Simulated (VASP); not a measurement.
Set up this calculation in VASP 6.6.1, as the native input.

```yaml
Task: single point
Functional: PBE
Dispersion: D3(BJ)
Potentials_or_basis: VASP PAW PBE potentials, release 64 (Al, P)
Cutoff: 400 eV
k_mesh: 9 × 9 × 1
Occupations: gaussian, width 0.02 eV
Spin: no spin polarisation
Dipole_correction: yes
Further_INCAR_settings: ALGO = Normal; EDIFF = 1e-06; NBANDS = 11; NELMDL = -8
```

The structure of AlP lies in POSCAR:

```
AlP
1.0
    3.9340000000      0.0000000000      0.0000000000
   -1.9670000000      3.4069439385      0.0000000000
    0.0000000000      0.0000000000     28.0000000000
Al P
1 1
Direct
    0.3333333333      0.6666666667      0.5000000000
    0.6666666667      0.3333333333      0.5000000000
```

These files were run (other wordings do the same):

INCAR

```
SYSTEM = AlP
  ALGO = Normal
  DIPOL = 0.5 0.5 0.500
  EDIFF = 1E-6
  ENCUT = 400
  GGA = PE
  GGA_COMPAT = .False.
  IDIPOL = 3
  ISIF = 2
  ISMEAR = 0
  IVDW = 12
  LASPH = .True.
  LCHARG = .False.
  LDIPOL = .True.
  LREAL = .False.
  LWAVE = .False.
  NBANDS = 11
  NELM = 120
  NELMDL = -8
  PREC = Accurate
  SIGMA = 0.02
```

KPOINTS

```
k-points
0
Gamma
  9 9 1
  0 0 0
```

Potentials or basis: VASP PAW PBE potentials, release 64 (Al, P).

Run with:

```sh
$ cat potpaw_PBE.64/Al/POTCAR potpaw_PBE.64/P/POTCAR > POTCAR
$ mpirun -np 1 vasp_std > vasp.out
```

Results of the run:

- Band gap on the k mesh: 2.35 eV (least direct gap 2.66 eV)
- Dispersion energy per atom: -0.125 eV

Wall time 92 s on 1 thread of Intel Xeon 8481C, with other jobs on the host, peak memory 0.38 GiB.
